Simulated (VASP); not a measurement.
Here is a VASP 6.6.1 calculation.

The input INCAR:

```
PREC     = Accurate       # precision mode
ENCUT    = 500            # plane-wave cutoff, eV
EDIFF    = 1E-6           # SCF threshold, eV
ISMEAR   = 0              # smearing method
SIGMA    = 0.1            # smearing width, eV
LREAL    = F              # projectors in reciprocal space
LASPH    = T              # aspherical terms in the spheres
NELM     = 200            # most SCF steps
ALGO     = Normal         # electronic algorithm
ISIF     = 2              # what is computed and relaxed
LWAVE    = F              # write WAVECAR
LCHARG   = F              # write CHGCAR
GGA      = PE             # functional
NBANDS   = 34             # bands
GGA_COMPAT= F            
LMAXMIX  = 6              # l up to which the mixer works
```

The input KPOINTS:

```
regular mesh
0
Gamma
  12 12 4
```

File POSCAR:

```
Nd2Y2Cl
1.0
    3.5821910511      0.0000000000      0.0000000000
   -1.7910955256      3.1022684514      0.0000000000
    0.0000000000      0.0000000000     12.7460678716
Nd Y Cl
2 2 1
Direct
    0.3333333333      0.6666666667      0.8269513706
    0.6666666667      0.3333333333      0.1730486294
    0.3333333333      0.6666666667      0.3919089460
    0.6666666667      0.3333333333      0.6080910540
    0.0000000000      0.0000000000      0.0000000000
```

Potentials or basis: VASP PAW PBE potentials, release 64 (Nd_3, Y_sv, Cl), 4f in core.

Launch:

```sh
$ cat potpaw_PBE.64/Nd_3/POTCAR potpaw_PBE.64/Y_sv/POTCAR potpaw_PBE.64/Cl/POTCAR > POTCAR
$ mpirun -np 1 vasp_std > vasp.out
```

Task: Predict the largest force.

Result: 0.022 eV/Å.

Task: What does it give for the pressure?

Result: 4.4 GPa.

Task: What does it give for the band gap on the k mesh?

Result: Zero (an odd number of electrons rules out a gap without spin polarisation).

Forces on the atoms (eV/Å):
```
Nd   0.000  0.000  0.011
Nd   0.000  0.000 -0.011
Y    0.000  0.000  0.022
Y    0.000  0.000 -0.022
Cl   0.000  0.000  0.000
```

Caveat: the cell stands under pressure; spin-orbit coupling is left out, which moves the levels of the heavy elements; the 4f electrons are frozen in the core, so they carry no moment and show no levels; an odd number of electrons without spin polarisation forces a metal; a magnetic or distorted state may lie lower; the run has no spin polarisation. Spin polarisation is off, so any magnetic state and its effect on volume and gap are missing.

Timing: the PBE single point behind this (5 atoms in its input) took 13 min of wall time on one MPI rank of AMD EPYC 7571. The host was shared, so the time is rough.
